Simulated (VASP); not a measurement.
# GaN (P6_3mc) in VASP: notebook, part 2 of 2

VASP 6.6.1. The steps go on from the part before.

## (4) Single point, LDA

This run uses another cell than the first one, of 12.03 Å³/atom.

Contents of INCAR:

```
SYSTEM = GaN
PREC = Accurate
ENCUT = 520
EDIFF = 1E-7
ISMEAR = -1
SIGMA = 0.05
LREAL = .False.
LASPH = .True.
NELM = 100
ALGO = Normal
ISIF = 2
LWAVE = .False.
LCHARG = .True.
GGA = CA
LELF = .True.
LVHAR = .True.
NBANDS = 46
```

Contents of KPOINTS:

```
Automatic mesh
0
Gamma
  10 10 3
  0 0 0
```

Contents of POSCAR:

```
GaN
1.0
    3.2537997090      0.0000000000      0.0000000000
   -1.6268998545      2.8178732069      0.0000000000
    0.0000000000      0.0000000000     10.4931298399
Ga N
4 4
Direct
    0.0000000000      0.0000000000      0.7858680000
    0.6666666667      0.3333333333      0.0373490000
    0.3333333333      0.6666666667      0.5373490000
    0.0000000000      0.0000000000      0.2858680000
    0.0000000000      0.0000000000      0.0930380000
    0.6666666667      0.3333333333      0.3437450000
    0.0000000000      0.0000000000      0.5930380000
    0.3333333333      0.6666666667      0.8437450000
```

Potentials or basis: VASP PAW LDA potentials, release 64 (Ga_d, N).

Launch:

```console
> cat potpaw_LDA.64/Ga_d/POTCAR potpaw_LDA.64/N/POTCAR > POTCAR
> mpirun -np 1 vasp_std > vasp.out
```

OUTCAR:

```text
SYSTEM = GaN
   PREC = Accurate
   ENCUT = 520
   EDIFF = 1E-7
   ISMEAR = -1
   LREAL = .False.
   LASPH = .True.
   NELM = 100
   ISIF = 2
   GGA = CA

 ion  position               nearest neighbor table
   1  0.000  0.000  0.786-   8 1.97   8 1.97   8 1.97   7 2.02
   2  0.667  0.333  0.037-   5 1.97   5 1.97   5 1.97
   3  0.333  0.667  0.537-   7 1.97   7 1.97   7 1.97
   4  0.000  0.000  0.286-   6 1.97   6 1.97   6 1.97   5 2.02
   5  0.000  0.000  0.093-   2 1.97   2 1.97   2 1.97   4 2.02
   6  0.667  0.333  0.344-   4 1.97   4 1.97   4 1.97
   7  0.000  0.000  0.593-   3 1.97   3 1.97   3 1.97   1 2.02
   8  0.333  0.667  0.844-   1 1.97   1 1.97   1 1.97

  LATTYP: Found a hexagonal cell.
 ALAT       =     3.2537997090
 C/A-ratio  =     3.2248849893

  Lattice vectors:

 A1 = (   3.2537997090,   0.0000000000,   0.0000000000)
 A2 = (  -1.6268998545,   2.8178732069,   0.0000000000)
 A3 = (   0.0000000000,   0.0000000000,  10.4931298399)

Analysis of symmetry for initial positions (statically):
=====================================================================
 Subroutine PRICEL returns:
 Original cell was already a primitive cell.

 Routine SETGRP: Setting up the symmetry group for a
 hexagonal supercell.

 Subroutine GETGRP returns: Found 12 space group operations
 (whereof  6 operations were pure point group operations)
 out of a pool of 24 trial point group operations.

The static configuration has the point symmetry C_3v.
 The point group associated with its full space group is C_6v.

Analysis of symmetry for dynamics (positions and initial velocities):
=====================================================================
 Subroutine PRICEL returns:
 Original cell was already a primitive cell.

 Routine SETGRP: Setting up the symmetry group for a
 hexagonal supercell.

 Subroutine GETGRP returns: Found 12 space group operations
[... 133 lines left out ...]
   IALGO  =     38    algorithm
   IMIX   =      4    mixing-type and parameters
     AMIX     =   0.40;   BMIX     =  1.00
     AMIX_MAG =   1.60;   BMIX_MAG =  1.00
  volume/ion in A,a.u.               =      12.03        81.16
  Fermi-wavevector in a.u.,A,eV,Ry     =   1.486323  2.808743 30.057397  2.209156
  Thomas-Fermi vector in A             =   2.599624
   LORBIT       =      0    0 simple, 1 ext, 2 COOP (PROOUT), +10 PAW based schemes
   GGA     = CA    functional components
   LHFCALC =     F    Hartree Fock is set to
   AEXX    =    0.0000 exact exchange contribution
   IVDW    =     0    specifies the selected vdW correction
   LEPSILON=     F    determine dielectric tensor
   LRPA    =     F    only Hartree local field effects (RPA)
 non-spin polarized calculation
  energy-cutoff  :      520.00
  volume of cell :       96.21
 maximum number of plane-waves:      2616
   NGX = 13   NGY = 13   NGZ = 39

 number of electron      71.9999967 magnetization

 Free energy of the ion-electron system (eV)
  ---------------------------------------------------
  ext. energy  EPLUGINS =         0.00000000
  ---------------------------------------------------
  free energy    TOTEN  =       -52.95861023 eV

  energy without entropy =      -52.95857573  energy(sigma->0) =      -52.95859298

 E-fermi :   5.3324     XC(G=0): -11.9333

 val. band max:        5.0250060837   @ k =   0.0000   0.0000   0.0000
 cond. band min:       5.5773197268   @ k =   0.0000   0.0000   0.0000
 fundamental gap:      0.5523136431
 Fermi energy:         5.3324113912

 k-point     1 :       0.0000    0.0000    0.0000
  band No.  band energies     occupation
      1     -10.9656      2.00000
      2     -10.7387      2.00000
      3      -9.9520      2.00000
      4      -9.9327      2.00000
      5      -9.4506      2.00000
      6      -9.4506      2.00000
[... 1165 lines left out ...]
     45      13.5861      0.00000
     46      14.0102      0.00000

 [... further k-points ...]
[... 5 lines left out ...]
  --------------------------------------------------------------------------------------
  -------------------------------------------------------------------------------------
  Total      -11.7225883    -11.7225883     -4.7437532      0.0000000      0.0000000      0.0000000
  in kB     -195.2166188   -195.2166188    -78.9978665      0.0000000      0.0000000      0.0000000
  external PRESSURE =    -156.4770347 kB  Pullay stress =       0.0000000 kB

 VOLUME and BASIS-vectors are now :
 -----------------------------------------------------------------------------
  energy-cutoff  :      520.00
  volume of cell :       96.21
      direct lattice vectors                 reciprocal lattice vectors
     3.253799709  0.000000000  0.000000000     0.307332992  0.177438786  0.000000000
    -1.626899854  2.817873207  0.000000000     0.000000000  0.354877571  0.000000000
     0.000000000  0.000000000 10.493129840     0.000000000  0.000000000  0.095300450

 POSITION                                       TOTAL-FORCE (eV/Angst)
 -----------------------------------------------------------------------------------
      0.00000      0.00000      8.24621        -0.000000      0.000000      0.062494
      1.62690      0.93929      0.39191        -0.000000      0.000000      0.278187
     -0.00000      1.87858      5.63847         0.000000     -0.000000      0.278187
      0.00000      0.00000      2.99965         0.000000      0.000000      0.062494
      0.00000      0.00000      0.97626         0.000000      0.000000     -0.238147
      1.62690      0.93929      3.60696        -0.000000      0.000000     -0.102534
      0.00000      0.00000      6.22282        -0.000000     -0.000000     -0.238147
     -0.00000      1.87858      8.85353         0.000000     -0.000000     -0.102534
 -----------------------------------------------------------------------------------
    total drift:                                0.000001      0.000001     -0.001505

  FREE ENERGIE OF THE ION-ELECTRON SYSTEM (eV)
  ---------------------------------------------------
  free  energy   TOTEN  =       -52.9586102307 eV

  energy  without entropy=      -52.9585757265  energy(sigma->0) =      -52.95859298
```

stdout:

```text
POSCAR found type information on POSCAR GaN
 POSCAR found :  2 types and       8 ions
 scaLAPACK will be used
 LDA part: xc-table for (Slater(with rela. corr.)+CA(PZ))
 , standard interpolation
 POSCAR, INCAR and KPOINTS ok, starting setup
 FFT: planning ... GRIDC
 FFT: planning ... GRID_SOFT
 FFT: planning ... GRID
 WAVECAR not read
 entering main loop
```

Run time: 85 s. Hardware: 1 thread of AMD EPYC 9R45 (Zen 5), shared host; peak memory 0.19 GiB.

Results:

* Free energy: -52.9586 eV
* Pressure: -15.6 GPa
* Largest force: 0.278 eV/Å
* Band gap on the k mesh: 0.55 eV

Forces in eV/Å, atoms in the order of the input:
```
Ga   0.000  0.000  0.062
Ga   0.000  0.000  0.278
Ga   0.000  0.000  0.278
Ga   0.000  0.000  0.062
N    0.000  0.000 -0.238
N    0.000  0.000 -0.103
N    0.000  0.000 -0.238
N    0.000  0.000 -0.103
```

Stress tensor (GPa, compression positive):
```
-19.52   0.00   0.00
  0.00 -19.52   0.00
  0.00   0.00  -7.90
```

Caveat: the stress differs along the axes, from -20 to -8 GPa; semilocal functionals underestimate gaps, and a narrow one can read as zero.

## (5) Single point, LDA

This run uses another cell than the first one, of 12.26 Å³/atom.

Contents of INCAR:

```
PREC = Accurate
ENCUT = 520
EDIFF = 1E-7
ISMEAR = -1
SIGMA = 0.05
LREAL = False
LASPH = True
NELM = 60
ALGO = Normal
ISIF = 2
LWAVE = False
LCHARG = True
LELF = True
LVHAR = True
NBANDS = 46
```

Contents of KPOINTS:

```
Automatic mesh
0
Gamma
  10 10 3
```

POSCAR: that of step 4 with these lines changed.

```diff
@@ -2,5 +2,5 @@
 1.0
-    3.2537997090      0.0000000000      0.0000000000
-   -1.6268998545      2.8178732069      0.0000000000
-    0.0000000000      0.0000000000     10.4931298399
+    3.2745251067      0.0000000000      0.0000000000
+   -1.6372625534      2.8358219278      0.0000000000
+    0.0000000000      0.0000000000     10.5599668638
 Ga N
```

Launch:

```console
> cat potpaw_LDA.64/Ga_d/POTCAR potpaw_LDA.64/N/POTCAR > POTCAR
> mpirun -np 1 vasp_std > vasp.out
```

Wall time 84 s (1 thread of AMD EPYC 9R45 (Zen 5), shared host); peak memory 0.19 GiB.

The run converged. Its results:

| Property | Result |
| --- | --- |
| Free energy | -52.7657 eV |
| Pressure | -17.9 GPa |
| Largest force | 0.377 eV/Å |
| Band gap on the k mesh | 0.42 eV |

Forces in eV/Å, atoms in the order of the input:
```
Ga   0.000  0.000  0.075
Ga   0.000  0.000  0.377
Ga   0.000  0.000  0.377
Ga   0.000  0.000  0.075
N    0.000  0.000 -0.250
N    0.000  0.000 -0.202
N    0.000  0.000 -0.250
N    0.000  0.000 -0.202
```

Stress tensor (GPa, compression positive):
```
-22.07   0.00   0.00
  0.00 -22.07   0.00
  0.00   0.00  -9.66
```

Levels at points of the mesh, in eV from the valence-band top:
```csv
k point,band 33,band 34,band 35,band 36,band 37,band 38,band 39,band 40
"(0.00, 0.00, 0.00)",-0.59,-0.55,-0.55,0.00,0.42,2.86,3.04,3.14
"(0.50, 0.00, 0.00)",-2.05,-1.81,-1.48,-0.67,1.61,2.11,4.30,4.42
```

Caveat: the stress differs along the axes, from -22 to -10 GPa; semilocal functionals underestimate gaps, and a narrow one can read as zero.

## (6) Overview

| cell | gap on the mesh (eV) | pressure (GPa) | largest force (eV/Å) |
| --- | --- | --- | --- |
| a = 3.212, b = 3.212, c = 10.357 Å, angles 90.0, 90.0, 120.0°, 8 atoms | 0.84 | -10.2 | 0.21 |
| a = 3.233, b = 3.233, c = 10.425 Å, angles 90.0, 90.0, 120.0°, 8 atoms | 0.69 | -13.1 | 0.23 |
| a = 3.254, b = 3.254, c = 10.493 Å, angles 90.0, 90.0, 120.0°, 8 atoms | 0.55 | -15.6 | 0.28 |
| a = 3.275, b = 3.275, c = 10.560 Å, angles 90.0, 90.0, 120.0°, 8 atoms | 0.42 | -17.9 | 0.38 |

Alike in all rows: task single point; level LDA; potentials or basis VASP PAW LDA potentials, release 64 (Ga_d, N); no spin polarisation; k mesh 10 × 10 × 3; cutoff (eV) 520; smearing fermi-dirac 0.05 eV.

Caveats: semilocal functionals underestimate gaps, and a narrow one can read as zero (at least some runs); the stress differs along the axes, from -13 to -4 GPa (at least some runs); the stress differs along the axes, from -17 to -6 GPa (at least some runs); the stress differs along the axes, from -20 to -8 GPa (at least some runs); the stress differs along the axes, from -22 to -10 GPa (at least some runs).

Absolute energies hang on the potentials; compare differences alone.
